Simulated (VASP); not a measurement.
**CdGeSe2Br: single point with PBEsol**

CdGeSe2Br:

```
Ge Cd Br Se
1.0
     0.00000    3.95352    0.00000
     6.50606   -1.97676    0.00000
     0.18822    0.00000   -9.71452
Ge Cd Br Se
2 2 2 4
Cartesian
  3.7260 -0.1066 -2.9993
  2.8827 2.0252 -6.6567
  0.0122 -0.0309 0.0050
  0.1078 -0.0300 -4.9182
  4.9532 0.0467 -8.9988
  1.7721 1.8985 -0.7006
  4.8054 0.0207 -5.2616
  1.9856 2.0251 -4.3734
  5.4809 2.0803 -2.5650
  1.2029 -0.0538 -7.2566
```

```
Program             : VASP 6.6.1
Task                : single point
Functional          : PBEsol
Potentials or basis : VASP PAW PBE potentials, release 64 (Ge_d, Cd, Br, Se)
Cutoff              : 410 eV
k mesh              : 4 × 2 × 2
Occupations         : fermi-dirac, width 0.1 eV
Spin                : no spin polarisation
```

```json
{"Pressure": "0.5 GPa", "Largest force": "1.181 eV/Å", "Band gap on the k mesh": "zero (bands 45 and 46 overlap by 0.25 eV)"}
```

Forces in eV/Å, atoms in the order of the input:
```
Ge   0.217  0.269 -0.088
Ge   0.133 -0.169 -0.183
Cd  -0.144  0.063 -0.399
Cd   0.093  0.234  0.180
Br  -0.168 -0.154  0.044
Br   0.164  0.139 -0.113
Se  -0.771 -0.243 -0.861
Se   0.156 -0.049  0.735
Se  -0.587 -0.355  0.685
Se   0.908  0.265 -0.001
```

Stress tensor (GPa, compression positive):
```
 0.13 -0.69 -0.98
-0.69 -1.08 -0.25
-0.98 -0.25  2.58
```

Levels at points of the mesh, in eV from the Fermi level:
```
           k point  band 41  band 42  band 43  band 44  band 45  band 46  band 47  band 48  band 49  band 50
(0.00, 0.00, 0.00)    -0.90    -0.79    -0.62    -0.40    -0.29     0.14     2.20     2.39     3.31     3.76
(0.50, 0.00, 0.00)    -1.44    -1.29    -0.87    -0.72    -0.58    -0.01     2.82     3.18     3.46     3.59
(0.00, 0.50, 0.00)    -0.64    -0.52    -0.41    -0.18     0.00     0.39     2.17     2.96     3.07     3.48
(0.50, 0.50, 0.00)    -1.39    -1.23    -1.00    -0.73    -0.50    -0.09     2.84     3.09     3.65     3.70
(0.00, 0.00, 0.50)    -1.01    -0.69    -0.68    -0.38    -0.15     0.36     2.23     2.40     2.77     3.68
(0.50, 0.00, 0.50)    -1.06    -1.01    -0.83    -0.60    -0.25    -0.05     2.73     2.94     3.26     3.64
(0.00, 0.50, 0.50)    -0.83    -0.66    -0.58    -0.02     0.06     0.29     2.47     2.64     3.00     3.44
(0.50, 0.50, 0.50)    -1.09    -0.95    -0.86    -0.67    -0.29    -0.19     2.84     2.90     3.08     3.59
```

It took 2.3 min on 1 thread of Intel(R) Xeon(R) Processor (Emerald Rapids), with other jobs on the host, peak memory 0.34 GiB.

Caveat: the k points lie up to 0.48 Å⁻¹ apart; the PAW data sets were made with another functional, which shifts forces and pressure a little.
